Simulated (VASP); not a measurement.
# Ta3N (P-3m1) in VASP: notebook

Ta3N is run at these levels: PBEsol; tasks: single point.

Program: VASP 6.6.1. These are calculated values, not measurements. Logs are shortened: lines on timing, memory, paths and dates and some standing lists are left out, and cuts for length are marked.

## 1. The cell of the first run

Symmetry: P-3m1, No. 164, trigonal system. The conventional cell has a = 3.241 Å, b = 3.241 Å, c = 7.450 Å, α = 90.00°, β = 90.00°, γ = 120.00°. Within 4.0 Å of Ta (site symmetry -3m) lie 12 Ta at 3.07 to 3.24 Å and 2 N at 3.72 Å. Within 3.3 Å of Ta (site symmetry 3m) lie 3 N at 2.27 Å and 12 Ta at 3.07 to 3.24 Å. Within 3.0 Å of N (site symmetry -3m) lie 6 Ta at 2.27 Å.

## 2. Single point, PBEsol

INCAR reads:

```
SYSTEM = Ta3N
PREC     = Accurate       ! precision mode
ENCUT    = 600            ! plane-wave cutoff, eV
EDIFF    = 1E-6           ! SCF threshold, eV
ISMEAR   = -4             ! smearing method
SIGMA    = 0.15           ! smearing width, eV
LREAL    = .FALSE.        ! projectors in reciprocal space
LASPH    = .TRUE.         ! aspherical terms in the spheres
NELM     = 120            ! most SCF steps
ALGO     = Normal         ! electronic algorithm
ISIF     = 2              ! what is computed and relaxed
LWAVE    = .FALSE.        ! write WAVECAR
LCHARG   = .FALSE.        ! write CHGCAR
GGA      = PS             ! functional
NBANDS   = 27             ! bands
GGA_COMPAT= .FALSE.
```

KPOINTS reads:

```
regular mesh
0
G
  18 18 8
  0 0 0
```

POSCAR reads:

```
Ta3N
1.0
    3.2405449511      0.0000000000      0.0000000000
   -1.6202724756      2.8063942498      0.0000000000
    0.0000000000      0.0000000000      7.4499251172
Ta N
3 1
Direct
    0.0000000000      0.0000000000      0.5000000000
    0.3333333333      0.6666666667      0.1725859884
    0.6666666667      0.3333333333      0.8274140116
    0.0000000000      0.0000000000      0.0000000000
```

Potentials or basis: VASP PAW PBE potentials, release 64 (Ta_pv, N).

Run with:

```console
> cat potpaw_PBE.64/Ta_pv/POTCAR potpaw_PBE.64/N/POTCAR > POTCAR
> mpirun -np 1 vasp_std > vasp.out
```

OUTCAR:

```text
SYSTEM = Ta3N
   PREC = Accurate
   ENCUT = 600
   EDIFF = 1E-6
   ISMEAR = -4
   LREAL = .FALSE.
   LASPH = .TRUE.
   NELM = 120
   ISIF = 2
   GGA = PS

 ion  position               nearest neighbor table
   1  0.000  0.000  0.500-   2 3.07   3 3.07   3 3.07   2 3.07   3 3.07   2 3.07
   2  0.333  0.667  0.173-   4 2.27   4 2.27   4 2.27   1 3.07   1 3.07   1 3.07   3 3.18   3 3.18
                             3 3.18
   3  0.667  0.333  0.827-   4 2.27   4 2.27   4 2.27   1 3.07   1 3.07   1 3.07   2 3.18   2 3.18
                             2 3.18
   4  0.000  0.000  0.000-   2 2.27   3 2.27   3 2.27   2 2.27   3 2.27   2 2.27

  LATTYP: Found a hexagonal cell.
 ALAT       =     3.2405449511
 C/A-ratio  =     2.2989729288

  Lattice vectors:

 A1 = (   3.2405449511,   0.0000000000,   0.0000000000)
 A2 = (  -1.6202724756,   2.8063942498,   0.0000000000)
 A3 = (   0.0000000000,   0.0000000000,   7.4499251172)

Analysis of symmetry for initial positions (statically):
=====================================================================
 Subroutine PRICEL returns:
 Original cell was already a primitive cell.

 Routine SETGRP: Setting up the symmetry group for a
 hexagonal supercell.

 Subroutine GETGRP returns: Found 12 space group operations
 (whereof 12 operations were pure point group operations)
 out of a pool of 24 trial point group operations.

The static configuration has the point symmetry D_3d.

Analysis of symmetry for dynamics (positions and initial velocities):
=====================================================================
 Subroutine PRICEL returns:
 Original cell was already a primitive cell.

 Routine SETGRP: Setting up the symmetry group for a
 hexagonal supercell.

 Subroutine GETGRP returns: Found 12 space group operations
 (whereof 12 operations were pure point group operations)
 out of a pool of 24 trial point group operations.

The dynamic configuration has the point symmetry D_3d.

 Subroutine INISYM returns: Found 12 space group operations
 (whereof 12 operations are pure point group operations),
 and found     1 'primitive' translations

----------------------------------------------------------------------------------------

                                     Primitive cell

  volume of cell :      67.7515

  direct lattice vectors                    reciprocal lattice vectors
     3.240544951  0.000000000  0.000000000     0.308590072  0.178164561  0.000000000
    -1.620272476  2.806394250  0.000000000     0.000000000  0.356329122  0.000000000
     0.000000000  0.000000000  7.449925117     0.000000000  0.000000000  0.134229537

  length of vectors
     3.240544951  3.240544951  7.449925117     0.356329122  0.356329122  0.134229537

  position of ions in fractional coordinates (direct lattice)
     0.000000000  0.000000000  0.500000000
     0.333333333  0.666666667  0.172585988
     0.666666667  0.333333333  0.827414012
     0.000000000  0.000000000  0.000000000

  ion indices of the primitive-cell ions
   primitive index   ion index
                 1           1
                 2           2
                 3           3
                 4           4

----------------------------------------------------------------------------------------

 KPOINTS: regular mesh

Automatic generation of k-mesh.
 Grid dimensions read from file:
 generate k-points for:   18   18    8

 Generating k-lattice:

  Cartesian coordinates                     Fractional coordinates (reciprocal lattice)
     0.017143893  0.009898031  0.000000000     0.055555556  0.000000000  0.000000000
     0.000000000  0.019796062  0.000000000     0.000000000  0.055555556  0.000000000
     0.000000000  0.000000000  0.016778692     0.000000000  0.000000000  0.125000000

  Length of vectors
     0.019796062  0.019796062  0.016778692

  Shift w.r.t. Gamma in fractional coordinates (k-lattice)
     0.000000000  0.000000000  0.000000000

 TETIRR: Found   3788 inequivalent tetrahedra from    15552

 Subroutine IBZKPT returns following result:
 ===========================================

 Found    266 irreducible k-points:

 Following reciprocal coordinates:
            Coordinates               Weight
  0.000000  0.000000  0.000000      1.000000
  0.055556 -0.000000  0.000000      6.000000
  0.111111 -0.000000  0.000000      6.000000
  0.166667  0.000000  0.000000      6.000000
  0.222222  0.000000  0.000000      6.000000
  0.277778  0.000000  0.000000      6.000000
[... 16 lines left out ...]
  0.333333  0.111111  0.000000     12.000000
  0.388889  0.111111  0.000000     12.000000
 [... further k-points ...]
   k-points           NKPTS =    266   k-points in BZ     NKDIM =    266   number of bands    NBANDS=     27
   number of dos      NEDOS =    301   number of ions     NIONS =      4
   total plane-waves  NPLWV =  47040
   dimension x,y,z NGX =    28 NGY =   28 NGZ =   60
   dimension x,y,z NGXF=    56 NGYF=   56 NGZF=  120
   ions per type =               3   1
   NGX,Y,Z   is equivalent  to a cutoff of  14.36, 14.36, 13.39 a.u.
   NGXF,Y,Z  is equivalent  to a cutoff of  28.73, 28.73, 26.78 a.u.
 SYSTEM =  Ta3N
   PREC   = accura    normal or accurate (medium, high low for compatibility)
   ISTART =      0    job   : 0-new  1-cont  2-samecut
   ICHARG =      2    charge: 1-file 2-atom 10-const
   ISPIN  =      1    spin polarized calculation?
   LNONCOLLINEAR =      F non collinear calculations
   LSORBIT =      F    spin-orbit coupling
   LASPH  =      T    aspherical Exc in radial PAW
   ENCUT  =  600.0 eV  44.10 Ry    6.64 a.u.   6.47  6.47 14.88*2*pi/ulx,y,z
   NELM   =    120;   NELMIN=  2; NELMDL= -5     # of ELM steps
   EDIFF  = 0.1E-05   stopping-criterion for ELM
   LREAL  =      F    real-space projection
   EDIFFG = 0.1E-04   stopping-criterion for IOM
   NSW    =      0    number of steps for IOM
   IBRION =     -1    ionic relax: 0-MD 1-quasi-New 2-CG
   NFREE  =      0    steps in history (QN), initial steepest desc. (CG)
   ISIF   =      2    stress and relaxation
   ISYM   =      2    0-nonsym 1-usesym 2-fastsym
   POTIM  = 0.5000    time-step for ionic-motion
   TEBEG  =    0.0;   TEEND  =   0.0 temperature during run
   PSTRESS=    0.0 pullay stress
   NELECT =      38.0000    total number of electrons
   NUPDOWN=      -1.0000    fix difference up-down
   EMIN   =  10.00;   EMAX   =-10.00  energy-range for DOS
   EFERMI =   0.00;   METHOD = LEGACY
   ISMEAR =    -4;   SIGMA  =   0.15  broadening in eV -4-tet -1-fermi 0-gaus
   EFERMI_NEDOS =   21; number of points for ismear=-14 and -15
   IALGO  =     38    algorithm
   IMIX   =      4    mixing-type and parameters
     AMIX     =   0.40;   BMIX     =  1.00
     AMIX_MAG =   1.60;   BMIX_MAG =  1.00
  volume/ion in A,a.u.               =      16.94       114.30
  Fermi-wavevector in a.u.,A,eV,Ry     =   1.350091  2.551303 24.799973  1.822747
  Thomas-Fermi vector in A             =   2.477624
   LORBIT       =      0    0 simple, 1 ext, 2 COOP (PROOUT), +10 PAW based schemes
   GGA     = PS    functional components
   LHFCALC =     F    Hartree Fock is set to
   AEXX    =    0.0000 exact exchange contribution
   IVDW    =     0    specifies the selected vdW correction
   LEPSILON=     F    determine dielectric tensor
   LRPA    =     F    only Hartree local field effects (RPA)
 non-spin polarized calculation
 Fermi weights with tetrahedron method witout Bloechl corrections
  energy-cutoff  :      600.00
  volume of cell :       67.75
 maximum number of plane-waves:      2298
 NGX is ok and might be reduce to    28

 number of electron      38.0000002 magnetization

 Free energy of the ion-electron system (eV)
  ---------------------------------------------------
  ext. energy  EPLUGINS =         0.00000000
  ---------------------------------------------------
  free energy    TOTEN  =       -47.33292219 eV

  energy without entropy =      -47.33292219  energy(sigma->0) =      -47.33292219

 E-fermi :   5.4193     XC(G=0): -12.1781

 val. band max:        5.5453685434   @ k =   0.0000   0.1667   0.3750
 cond. band min:       5.4063431938   @ k =   0.3889   0.2222   0.1250
 fundamental gap:     -0.1390253496
 Fermi energy:         5.4192959834

 k-point     1 :       0.0000    0.0000    0.0000
  band No.  band energies     occupation
      1     -29.7885      2.00000
      2     -29.5647      2.00000
      3     -29.4951      2.00000
      4     -29.4951      2.00000
      5     -29.4610      2.00000
      6     -29.4610      2.00000
[... 19 lines left out ...]
     26       7.4363      0.00000
     27       7.8882      0.00000

 k-point     2 :       0.0556   -0.0000    0.0000
  band No.  band energies     occupation
      1     -29.7867      2.00000
      2     -29.5695      2.00000
      3     -29.5006      2.00000
      4     -29.4993      2.00000
      5     -29.4701      2.00000
      6     -29.4623      2.00000
[... 19 lines left out ...]
     26       7.5656      0.00000
     27       8.1757      0.00000

 k-point     3 :       0.1111   -0.0000    0.0000
  band No.  band energies     occupation
      1     -29.7819      2.00000
      2     -29.5901      2.00000
      3     -29.5122      2.00000
      4     -29.5108      2.00000
      5     -29.4933      2.00000
      6     -29.4664      2.00000
[... 19 lines left out ...]
     26       7.9225      0.00000
     27       8.6126      0.00000

 k-point     4 :       0.1667    0.0000    0.0000
  band No.  band energies     occupation
      1     -29.7769      2.00000
      2     -29.6321      2.00000
      3     -29.5421      2.00000
      4     -29.5273      2.00000
      5     -29.5036      2.00000
      6     -29.4737      2.00000
[... 19 lines left out ...]
     26       8.3291      0.00000
     27       8.9943      0.00000

 k-point     5 :       0.2222    0.0000    0.0000
  band No.  band energies     occupation
      1     -29.7777      2.00000
      2     -29.6879      2.00000
      3     -29.5836      2.00000
      4     -29.5467      2.00000
      5     -29.5001      2.00000
      6     -29.4835      2.00000
[... 19 lines left out ...]
     26       8.6079      0.00000
     27       9.2682      0.00000

 k-point     6 :       0.2778    0.0000    0.0000
  band No.  band energies     occupation
      1     -29.7939      2.00000
      2     -29.7460      2.00000
      3     -29.6159      2.00000
      4     -29.5666      2.00000
      5     -29.4946      2.00000
      6     -29.4944      2.00000
[... 444 lines left out ...]
      1     -29.7951      2.00000
      2     -29.7488      2.00000
      3     -29.6291      2.00000
      4     -29.5685      2.00000
      5     -29.5201      2.00000
      6     -29.4923      2.00000
[... 19 lines left out ...]
     26       9.0100      0.00000
     27       9.3064      0.00000

 k-point    22 :       0.2778    0.1111    0.0000
  band No.  band energies     occupation
      1     -29.8260      2.00000
      2     -29.7923      2.00000
      3     -29.6367      2.00000
      4     -29.5946      2.00000
      5     -29.5332      2.00000
      6     -29.4896      2.00000
[... 19 lines left out ...]
     26       9.2243      0.00000
     27       9.4162      0.00000

 k-point    23 :       0.3333    0.1111    0.0000
  band No.  band energies     occupation
      1     -29.8601      2.00000
      2     -29.8252      2.00000
      3     -29.6372      2.00000
      4     -29.6147      2.00000
      5     -29.5438      2.00000
      6     -29.4890      2.00000
[... 19 lines left out ...]
     26       9.3608      0.00000
     27       9.5866      0.00000

 k-point    24 :       0.3889    0.1111    0.0000
  band No.  band energies     occupation
      1     -29.8847      2.00000
      2     -29.8464      2.00000
      3     -29.6386      2.00000
      4     -29.6248      2.00000
      5     -29.5505      2.00000
      6     -29.4896      2.00000
[... 19 lines left out ...]
     26       9.3409      0.00000
     27       9.5979      0.00000

 [... further k-points ...]

------------------------ aborting loop because EDIFF is reached ----------------------------------------

  FORCE on cell =-STRESS in cart. coord.  units (eV):
  Direction    XX          YY          ZZ          XY          YZ          ZX
  --------------------------------------------------------------------------------------
  -------------------------------------------------------------------------------------
  Total      -13.3271548    -13.3271548    -10.3114582      0.0000000      0.0000000     -0.0000000
  in kB     -315.1587618   -315.1587618   -243.8439757      0.0000000      0.0000000     -0.0000000
  external PRESSURE =    -291.3871664 kB  Pullay stress =       0.0000000 kB

 VOLUME and BASIS-vectors are now :
 -----------------------------------------------------------------------------
  energy-cutoff  :      600.00
  volume of cell :       67.75
      direct lattice vectors                 reciprocal lattice vectors
     3.240544951  0.000000000  0.000000000     0.308590072  0.178164561  0.000000000
    -1.620272476  2.806394250  0.000000000     0.000000000  0.356329122  0.000000000
     0.000000000  0.000000000  7.449925117     0.000000000  0.000000000  0.134229537

 POSITION                                       TOTAL-FORCE (eV/Angst)
 -----------------------------------------------------------------------------------
      0.00000      0.00000      3.72496         0.000000      0.000000      0.000000
     -0.00000      1.87093      1.28575        -0.000000      0.000000     -1.099611
      1.62027      0.93546      6.16417        -0.000000     -0.000000      1.099611
      0.00000      0.00000      0.00000         0.000000      0.000000      0.000000
 -----------------------------------------------------------------------------------
    total drift:                                0.000000      0.000000      0.000000

  FREE ENERGIE OF THE ION-ELECTRON SYSTEM (eV)
  ---------------------------------------------------
  free  energy   TOTEN  =       -47.3329221860 eV

  energy  without entropy=      -47.3329221860  energy(sigma->0) =      -47.33292219
```

It took 6.6 min on 1 thread of Oxide Virtual Turin-like, shared host; peak memory 0.55 GiB.

Results:

```
Free energy            : -47.3329 eV
Pressure               : -29.1 GPa
Largest force          : 1.100 eV/Å
Band gap on the k mesh : zero (bands 19 and 20 overlap by 0.59 eV)
```

Forces on the atoms (eV/Å):
```
Ta   0.000  0.000  0.000
Ta   0.000  0.000 -1.100
Ta   0.000  0.000  1.100
N    0.000  0.000  0.000
```

Stress tensor (GPa, compression positive):
```
-31.52   0.00   0.00
  0.00 -31.52   0.00
  0.00   0.00 -24.38
```

Caveat: the stress differs along the axes, from -32 to -24 GPa; the PAW data sets were made with another functional, which shifts forces and pressure a little; spin-orbit coupling is left out, which moves the levels of the heavy elements; tetrahedron occupations give inexact forces and stress in metals.

## 3. Single point, PBEsol

INCAR reads:

```
ALGO     = Normal         # electronic algorithm
EDIFF    = 1E-6           # SCF threshold, eV
ENCUT    = 600            # plane-wave cutoff, eV
GGA      = PS             # functional
GGA_COMPAT= False        
ISIF     = 2              # what is computed and relaxed
ISMEAR   = 0              # smearing method
LASPH    = True           # aspherical terms in the spheres
LCHARG   = False          # write CHGCAR
LREAL    = False          # projectors in reciprocal space
LWAVE    = False          # write WAVECAR
NBANDS   = 27             # bands
NELM     = 120            # most SCF steps
PREC     = Accurate       # precision mode
SIGMA    = 0.15           # smearing width, eV
```

KPOINTS reads:

```
k-points
0
Gamma
  18 18 8
```

POSCAR reads:

```
Ta3N
1.0
    3.1205247677      0.0000000000      0.0000000000
   -1.5602623839      2.7024537220      0.0000000000
    0.0000000000      0.0000000000      8.0459191266
Ta N
3 1
Direct
    0.0000000000      0.0000000000      0.5000000000
    0.3333333333      0.6666666667      0.1725859884
    0.6666666667      0.3333333333      0.8274140116
    0.0000000000      0.0000000000      0.0000000000
```

Potentials or basis: VASP PAW PBE potentials, release 64 (Ta_pv, N).

Run with:

```console
> cat potpaw_PBE.64/Ta_pv/POTCAR potpaw_PBE.64/N/POTCAR > POTCAR
> mpirun -np 1 vasp_std > vasp.out
```

Run time: 6.6 min. Hardware: 1 thread of Oxide Virtual Turin-like, shared host; peak memory 0.55 GiB.

It converged, with:

| Property | Result |
| --- | --- |
| Free energy | -47.3999 eV |
| Pressure | -29.6 GPa |
| Largest force | 0.664 eV/Å |
| Band gap on the k mesh | zero (bands 19 and 20 overlap by 0.51 eV) |

Forces in eV/Å, atoms in the order of the input:
```
Ta   0.000  0.000  0.000
Ta   0.000  0.000 -0.664
Ta   0.000  0.000  0.664
N    0.000  0.000  0.000
```

Stress tensor (GPa, compression positive):
```
-28.47   0.00   0.00
  0.00 -28.47   0.00
  0.00   0.00 -31.92
```

Levels at points of the mesh, in eV from the Fermi level:
```
           k point  band 16  band 17  band 18  band 19  band 20  band 21  band 22  band 23
(0.00, 0.00, 0.00)    -1.57    -0.49    -0.22    -0.22     0.46     0.46     0.76     1.62
(0.50, 0.00, 0.00)    -2.66    -1.04    -0.49     0.00     0.69     0.89     3.22     3.26
(0.00, 0.00, 0.50)    -1.22    -1.11    -0.09    -0.09     0.63     0.63     0.95     1.27
(0.50, 0.00, 0.50)    -2.46    -1.20    -1.09     0.05     0.58     1.39     2.16     3.91
```

Caveat: the cell stands under tension; the PAW data sets were made with another functional, which shifts forces and pressure a little; spin-orbit coupling is left out, which moves the levels of the heavy elements.

## 4. Single point, PBEsol

This run uses another cell than the first one, of 17.62 Å³/atom.

Edit INCAR of step 3 so:

```diff
@@ -8,4 +8,6 @@
 LASPH    = True           # aspherical terms in the spheres
-LCHARG   = False          # write CHGCAR
+LCHARG   = True           # write CHGCAR
+LELF     = True           # ELF
 LREAL    = False          # projectors in reciprocal space
+LVHAR    = True         
 LWAVE    = False          # write WAVECAR
```

KPOINTS is that of step 3.

POSCAR reads:

```
Ta3N
1.0
    3.2405449511      0.0000000000      0.0000000000
   -1.6202724756      2.8063942498      0.0000000000
    0.0000000000      0.0000000000      7.7479221219
Ta N
3 1
Direct
    0.0000000000      0.0000000000      0.5000000000
    0.3333333333      0.6666666667      0.1725859884
    0.6666666667      0.3333333333      0.8274140116
    0.0000000000      0.0000000000      0.0000000000
```

Run with:

```console
> cat potpaw_PBE.64/Ta_pv/POTCAR potpaw_PBE.64/N/POTCAR > POTCAR
> mpirun -np 1 vasp_std > vasp.out
```

Wall time 6.8 min (1 thread of Oxide Virtual Turin-like, shared host); peak memory 0.57 GiB.

The run converged. Its results:

```yaml
Free_energy: -46.8844 eV
Pressure: -34.0 GPa
Largest_force: 1.090 eV/Å
Band_gap_on_the_k_mesh: zero (bands 19 and 20 overlap by 0.55 eV)
```

Forces on the atoms (eV/Å):
```
Ta   0.000  0.000  0.000
Ta   0.000  0.000 -1.090
Ta   0.000  0.000  1.090
N    0.000  0.000  0.000
```

Stress tensor (GPa, compression positive):
```
-34.99   0.00   0.00
  0.00 -34.99   0.00
  0.00   0.00 -32.10
```

Levels at points of the mesh, in eV from the Fermi level:
| k point | band 15 | band 16 | band 17 | band 18 | band 19 | band 20 | band 21 | band 22 | band 23 | band 24 |
| --- | --- | --- | --- | --- | --- | --- | --- | --- | --- | --- |
| (0.00, 0.00, 0.00) | -2.91 | -1.28 | -0.48 | -0.48 | 0.02 | 0.16 | 0.16 | 1.00 | 1.58 | 1.58 |
| (0.50, 0.00, 0.00) | -3.15 | -2.61 | -1.21 | -0.34 | 0.35 | 0.47 | 0.58 | 2.55 | 3.23 | 3.35 |
| (0.00, 0.00, 0.50) | -3.48 | -0.85 | -0.81 | -0.26 | -0.26 | 0.41 | 0.41 | 1.02 | 1.02 | 1.24 |
| (0.50, 0.00, 0.50) | -3.08 | -2.36 | -1.38 | -0.91 | -0.06 | 0.84 | 1.01 | 1.95 | 3.29 | 3.35 |

Caveat: the cell stands under tension; the PAW data sets were made with another functional, which shifts forces and pressure a little; spin-orbit coupling is left out, which moves the levels of the heavy elements.

(Part 1 of 2 ends here.)
